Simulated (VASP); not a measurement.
# Si (a cell with a defect) in VASP: single point with LDA

Aim: the single point of Si (a cell with a defect) with LDA.

All numbers are computed with VASP 6.6.1; they aren't measurements. Logs are shortened: lines on timing, memory, paths and dates and some standing lists are left out, and cuts for length are marked.

## (1) The cell of the first run

The cell holds a defect, 17 atoms: a = 7.679 Å, b = 7.679 Å, c = 7.679 Å, α = 60.00°, β = 60.00°, γ = 60.00°.

## (2) Single point, LDA

Contents of INCAR:

```
PREC     = Accurate       # precision mode
ENCUT    = 400            # plane-wave cutoff, eV
EDIFF    = 1E-6           # SCF threshold, eV
ISMEAR   = -1             # smearing method
SIGMA    = 0.02           # smearing width, eV
LREAL    = False          # projectors in reciprocal space
LASPH    = True           # aspherical terms in the spheres
NELM     = 120            # most SCF steps
ALGO     = Normal         # electronic algorithm
ISIF     = 2              # what is computed and relaxed
LWAVE    = False          # write WAVECAR
LCHARG   = False          # write CHGCAR
GGA      = CA             # functional
NBANDS   = 48             # bands
GGA_COMPAT= False
```

Contents of KPOINTS:

```
Automatic mesh
0
Gamma
  2 2 2
```

Contents of POSCAR:

```
Si
1.0
    0.0000000000      5.4300000000      5.4300000000
    5.4300000000      0.0000000000      5.4300000000
    5.4300000000      5.4300000000      0.0000000000
Si
17
Direct
   -0.0096131676     -0.0085365562      0.0109186924
    0.1310047882      0.1321228361      0.1062523020
    0.0079652855      0.0086918048      0.4756840700
    0.1202638122      0.1212415285      0.6276019337
   -0.0096325046      0.5086081952      0.0110336096
    0.1338658379      0.6208838858      0.1258754144
    0.0014676796      0.5006034070      0.4986463168
    0.1202741252      0.6320746777      0.6277590239
    0.5075926335     -0.0085165746      0.0109296501
    0.6197967772      0.1350054328      0.1258028545
    0.4996357274      0.0024813996      0.4985972376
    0.6312385820      0.1212431860      0.6276166667
    0.5093555249      0.5105080110     -0.0288093002
    0.6197459484      0.6208921731      0.1258927256
    0.4996635359      0.5006156538      0.4986486188
    0.6358234807      0.6368251381      0.5919137201
    0.2559010129      0.2566704420      0.7318527624
```

Potentials or basis: VASP PAW LDA potentials, release 64 (Si).

On the command line:

```console
$ cat potpaw_LDA.64/Si/POTCAR > POTCAR
$ mpirun -np 1 vasp_std > vasp.out
```

OUTCAR:

```text
PREC = Accurate
   ENCUT = 400
   EDIFF = 1E-6
   ISMEAR = -1
   LREAL = False
   LASPH = True
   NELM = 120
   ISIF = 2
   GGA = CA

 ion  position               nearest neighbor table
   1  0.990  0.991  0.011-   6 2.33  10 2.33   2 2.37   4 2.40  17 2.88
   2  0.131  0.132  0.106-   3 2.32  17 2.35   5 2.37   9 2.37   1 2.37
   3  0.008  0.009  0.476-   2 2.32   8 2.37  12 2.37   4 2.37
   4  0.120  0.121  0.628-  17 2.36   3 2.37   7 2.38  11 2.38   1 2.40
   5  0.990  0.509  0.011-   6 2.33  14 2.33   2 2.37   8 2.40  17 2.89
   6  0.134  0.621  0.126-   1 2.33   5 2.33   7 2.34  13 2.36
   7  0.001  0.501  0.499-  16 2.30   6 2.34   4 2.38   8 2.38  17 2.65
   8  0.120  0.632  0.628-  17 2.36   3 2.37  15 2.38   7 2.38   5 2.40
   9  0.508  0.991  0.011-  14 2.33  10 2.33   2 2.37  12 2.40  17 2.88
  10  0.620  0.135  0.126-   1 2.33   9 2.33  11 2.34  13 2.36
  11  0.500  0.002  0.499-  16 2.30  10 2.34   4 2.38  12 2.38  17 2.65
  12  0.631  0.121  0.628-  17 2.36   3 2.37  15 2.38  11 2.38   9 2.40
  13  0.509  0.511  0.971-  14 2.36   6 2.36  10 2.36  16 2.38
  14  0.620  0.621  0.126-   9 2.33   5 2.33  15 2.34  13 2.36
  15  0.500  0.501  0.499-  16 2.30  14 2.34  12 2.38   8 2.38  17 2.65
  16  0.636  0.637  0.592-  15 2.30   7 2.30  11 2.30  13 2.38
  17  0.256  0.257  0.732-   2 2.35   4 2.36  12 2.36   8 2.36  11 2.65   7 2.65  15 2.65   1 2.88
                             9 2.88   5 2.89

  LATTYP: Found a face centered cubic cell.
 ALAT       =    10.8600000000

  Lattice vectors:

 A1 = (   0.0000000000,   5.4300000000,   5.4300000000)
 A2 = (   5.4300000000,   0.0000000000,   5.4300000000)
 A3 = (   5.4300000000,   5.4300000000,   0.0000000000)

Analysis of symmetry for initial positions (statically):
=====================================================================
 Subroutine PRICEL returns:
 Original cell was already a primitive cell.

 Routine SETGRP: Setting up the symmetry group for a
 face centered cubic supercell.

 Subroutine GETGRP returns: Found  1 space group operations
 (whereof  1 operations were pure point group operations)
 out of a pool of 48 trial point group operations.

The static configuration has the point symmetry C_1 .

Analysis of symmetry for dynamics (positions and initial velocities):
=====================================================================
 Subroutine PRICEL returns:
 Original cell was already a primitive cell.

 Routine SETGRP: Setting up the symmetry group for a
 face centered cubic supercell.

 Subroutine GETGRP returns: Found  1 space group operations
 (whereof  1 operations were pure point group operations)
 out of a pool of 48 trial point group operations.

The dynamic configuration has the point symmetry C_1 .

 Subroutine INISYM returns: Found  1 space group operations
 (whereof  1 operations are pure point group operations),
 and found     1 'primitive' translations

----------------------------------------------------------------------------------------

                                     Primitive cell

  volume of cell :     320.2060

  direct lattice vectors                    reciprocal lattice vectors
     0.000000000  5.430000000  5.430000000    -0.092081031  0.092081031  0.092081031
     5.430000000  0.000000000  5.430000000     0.092081031 -0.092081031  0.092081031
     5.430000000  5.430000000  0.000000000     0.092081031  0.092081031 -0.092081031

  length of vectors
     7.679179644  7.679179644  7.679179644     0.159489025  0.159489025  0.159489025

  position of ions in fractional coordinates (direct lattice)
     0.990386832  0.991463444  0.010918692
     0.131004788  0.132122836  0.106252302
     0.007965285  0.008691805  0.475684070
     0.120263812  0.121241529  0.627601934
     0.990367495  0.508608195  0.011033610
     0.133865838  0.620883886  0.125875414
[... 9 lines left out ...]
     0.635823481  0.636825138  0.591913720
     0.255901013  0.256670442  0.731852762

  ion indices of the primitive-cell ions
   primitive index   ion index
                 1           1
                 2           2
                 3           3
                 4           4
                 5           5
                 6           6
[... 9 lines left out ...]
                16          16
                17          17

----------------------------------------------------------------------------------------

 KPOINTS: Automatic mesh

Automatic generation of k-mesh.
 Grid dimensions read from file:
 generate k-points for:    2    2    2

 Generating k-lattice:

  Cartesian coordinates                     Fractional coordinates (reciprocal lattice)
    -0.046040516  0.046040516  0.046040516     0.500000000  0.000000000  0.000000000
     0.046040516 -0.046040516  0.046040516     0.000000000  0.500000000  0.000000000
     0.046040516  0.046040516 -0.046040516     0.000000000  0.000000000  0.500000000

  Length of vectors
     0.079744512  0.079744512  0.079744512

  Shift w.r.t. Gamma in fractional coordinates (k-lattice)
     0.000000000  0.000000000  0.000000000

 Subroutine IBZKPT returns following result:
 ===========================================

 Found      8 irreducible k-points:

 Following reciprocal coordinates:
            Coordinates               Weight
  0.000000  0.000000  0.000000      1.000000
  0.500000  0.000000  0.000000      1.000000
  0.000000  0.500000  0.000000      1.000000
  0.000000  0.000000  0.500000      1.000000
  0.500000  0.500000  0.500000      1.000000
  0.500000  0.500000  0.000000      1.000000
  0.000000  0.500000  0.500000      1.000000
  0.500000  0.000000  0.500000      1.000000
   k-points           NKPTS =      8   k-points in BZ     NKDIM =      8   number of bands    NBANDS=     48
   number of dos      NEDOS =    301   number of ions     NIONS =     17
   total plane-waves  NPLWV = 125000
   dimension x,y,z NGX =    50 NGY =   50 NGZ =   50
   dimension x,y,z NGXF=   100 NGYF=  100 NGZF=  100
   ions per type =              17
   NGX,Y,Z   is equivalent  to a cutoff of  10.82, 10.82, 10.82 a.u.
   NGXF,Y,Z  is equivalent  to a cutoff of  21.65, 21.65, 21.65 a.u.
 SYSTEM =  unknown system
   PREC   = accura    normal or accurate (medium, high low for compatibility)
   ISTART =      0    job   : 0-new  1-cont  2-samecut
   ICHARG =      2    charge: 1-file 2-atom 10-const
   ISPIN  =      1    spin polarized calculation?
   LNONCOLLINEAR =      F non collinear calculations
   LSORBIT =      F    spin-orbit coupling
   LASPH  =      T    aspherical Exc in radial PAW
   ENCUT  =  400.0 eV  29.40 Ry    5.42 a.u.  12.52 12.52 12.52*2*pi/ulx,y,z
   NELM   =    120;   NELMIN=  2; NELMDL= -5     # of ELM steps
   EDIFF  = 0.1E-05   stopping-criterion for ELM
   LREAL  =      F    real-space projection
   EDIFFG = 0.1E-04   stopping-criterion for IOM
   NSW    =      0    number of steps for IOM
   IBRION =     -1    ionic relax: 0-MD 1-quasi-New 2-CG
   NFREE  =      0    steps in history (QN), initial steepest desc. (CG)
   ISIF   =      2    stress and relaxation
   ISYM   =      2    0-nonsym 1-usesym 2-fastsym
   POTIM  = 0.5000    time-step for ionic-motion
   TEBEG  =    0.0;   TEEND  =   0.0 temperature during run
   PSTRESS=    0.0 pullay stress
   NELECT =      68.0000    total number of electrons
   NUPDOWN=      -1.0000    fix difference up-down
   EMIN   =  10.00;   EMAX   =-10.00  energy-range for DOS
   EFERMI =   0.00;   METHOD = LEGACY
   ISMEAR =    -1;   SIGMA  =   0.02  broadening in eV -4-tet -1-fermi 0-gaus
   EFERMI_NEDOS =   21; number of points for ismear=-14 and -15
   IALGO  =     38    algorithm
   IMIX   =      4    mixing-type and parameters
     AMIX     =   0.40;   BMIX     =  1.00
     AMIX_MAG =   1.60;   BMIX_MAG =  1.00
  volume/ion in A,a.u.               =      18.84       127.11
  Fermi-wavevector in a.u.,A,eV,Ry     =   0.976715  1.845724 12.979587  0.953973
  Thomas-Fermi vector in A             =   2.107356
   LORBIT       =      0    0 simple, 1 ext, 2 COOP (PROOUT), +10 PAW based schemes
   GGA     = CA    functional components
   LHFCALC =     F    Hartree Fock is set to
   AEXX    =    0.0000 exact exchange contribution
   IVDW    =     0    specifies the selected vdW correction
   LEPSILON=     F    determine dielectric tensor
   LRPA    =     F    only Hartree local field effects (RPA)
 non-spin polarized calculation
  energy-cutoff  :      400.00
  volume of cell :      320.21
 maximum number of plane-waves:      5817
   NGX = 25   NGY = 25   NGZ = 25

 number of electron      68.0000004 magnetization

 Free energy of the ion-electron system (eV)
  ---------------------------------------------------
  ext. energy  EPLUGINS =         0.00000000
  ---------------------------------------------------
  free energy    TOTEN  =       -97.32640001 eV

  energy without entropy =      -97.31566276  energy(sigma->0) =      -97.32103138

 E-fermi :   6.7565     XC(G=0):  -9.8510

 val. band max:        6.6805681150   @ k =   0.0000   0.0000   0.0000
 cond. band min:       6.7689702632   @ k =   0.5000   0.5000   0.0000
 fundamental gap:      0.0884021481
 Fermi energy:         6.7564521062

 k-point     1 :       0.0000    0.0000    0.0000
  band No.  band energies     occupation
      1      -6.4053      2.00000
      2      -3.8900      2.00000
      3      -3.6987      2.00000
      4      -3.6982      2.00000
      5      -3.6920      2.00000
      6      -2.6770      2.00000
[... 38 lines left out ...]
     45       8.1781      0.00000
     46       8.8812      0.00000

 k-point     2 :       0.5000    0.0000    0.0000
  band No.  band energies     occupation
      1      -6.0271      2.00000
      2      -5.0128      2.00000
      3      -3.6131      2.00000
      4      -3.5003      2.00000
      5      -3.4336      2.00000
      6      -3.0353      2.00000
[... 286 lines left out ...]
 k-point     8 :       0.5000    0.0000    0.5000
  band No.  band energies     occupation
      1      -5.9133      2.00000
      2      -4.7234      2.00000
      3      -4.1257      2.00000
      4      -3.9451      2.00000
      5      -3.9445      2.00000
      6      -3.5638      2.00000
[... 38 lines left out ...]
     45      10.0323      0.00000
     46      10.0565      0.00000
 [bands above 46 left out]

------------------------ aborting loop because EDIFF is reached ----------------------------------------

  FORCE on cell =-STRESS in cart. coord.  units (eV):
  Direction    XX          YY          ZZ          XY          YZ          ZX
  --------------------------------------------------------------------------------------
  -------------------------------------------------------------------------------------
  Total        3.5425596      3.5399015      3.5386689     -0.8211842      0.8076617      0.8192963
  in kB       17.7254904     17.7121903     17.7060231     -4.1088632      4.0412021      4.0994167
  external PRESSURE =      17.7145680 kB  Pullay stress =       0.0000000 kB

 VOLUME and BASIS-vectors are now :
 -----------------------------------------------------------------------------
  energy-cutoff  :      400.00
  volume of cell :      320.21
      direct lattice vectors                 reciprocal lattice vectors
     0.000000000  5.430000000  5.430000000    -0.092081031  0.092081031  0.092081031
     5.430000000  0.000000000  5.430000000     0.092081031 -0.092081031  0.092081031
     5.430000000  5.430000000  0.000000000     0.092081031  0.092081031 -0.092081031

 POSITION                                       TOTAL-FORCE (eV/Angst)
 -----------------------------------------------------------------------------------
      5.44293      5.43709     10.76145        -0.063486     -0.063897      0.299553
      1.29438      1.28831      1.42878         0.300783      0.304763     -0.305787
      2.63016      2.62622      0.09045         0.334891      0.330565     -0.328970
      4.06622      4.06091      1.31137        -0.296738     -0.297281     -0.471410
      2.82166      5.43761      8.13944        -0.295840     -0.066259      0.066055
      4.05490      1.41039      4.09829        -0.110348      0.006365      0.107547
[... 9 lines left out ...]
      6.67205      6.66661      6.91048         0.479551      0.478162     -0.477417
      5.36768      5.36350      2.78326         0.025830      0.023859     -0.022981
 -----------------------------------------------------------------------------------
    total drift:                               -0.000061      0.000047     -0.000132

  FREE ENERGIE OF THE ION-ELECTRON SYSTEM (eV)
  ---------------------------------------------------
  free  energy   TOTEN  =       -97.3264000145 eV

  energy  without entropy=      -97.3156627551  energy(sigma->0) =      -97.32103138
```

Wall time 1.7 min (1 thread of Intel Xeon 8481C, shared host); peak memory 0.28 GiB.

Results:

```yaml
Free_energy: -97.3264 eV
Pressure: 1.8 GPa
Largest_force: 0.829 eV/Å
Band_gap_on_the_k_mesh: zero (bands 34 and 35 overlap by 0.09 eV)
```

Forces in eV/Å, atoms in the order of the input:
```
Si  -0.063 -0.064  0.300
Si   0.301  0.305 -0.306
Si   0.335  0.331 -0.329
Si  -0.297 -0.297 -0.471
Si  -0.296 -0.066  0.066
Si  -0.110  0.006  0.108
Si  -0.251 -0.044  0.253
Si   0.467 -0.294  0.294
Si  -0.064 -0.299  0.064
Si   0.008 -0.108  0.108
Si  -0.046 -0.252  0.253
Si  -0.296  0.470  0.296
Si   0.170  0.172 -0.172
Si  -0.110 -0.108 -0.005
Si  -0.252 -0.253  0.042
Si   0.480  0.478 -0.477
Si   0.026  0.024 -0.023
```

Levels at points of the mesh, in eV from the Fermi level:
```tsv
k point	band 32	band 33	band 34	band 35	band 36	band 37
(0.00, 0.00, 0.00)	-0.82	-0.57	-0.37	-0.08	-0.08	0.19
(0.50, 0.00, 0.00)	-1.36	-1.25	-0.38	0.53	0.70	0.89
(0.00, 0.50, 0.00)	-1.36	-1.25	-0.38	0.53	0.70	0.89
(0.00, 0.00, 0.50)	-1.28	-1.28	-0.45	0.61	0.61	0.90
(0.50, 0.50, 0.50)	-1.36	-1.25	-0.38	0.53	0.70	0.89
(0.50, 0.50, 0.00)	-1.76	-0.89	0.01	0.69	0.99	1.07
(0.00, 0.50, 0.50)	-1.76	-0.89	0.01	0.69	0.99	1.07
(0.50, 0.00, 0.50)	-1.76	-0.89	0.01	0.69	0.99	1.07
```

Caveat: the k points lie up to 0.50 Å⁻¹ apart.

The gap in the log of VASP goes by the Fermi energy; the results here count the filled bands.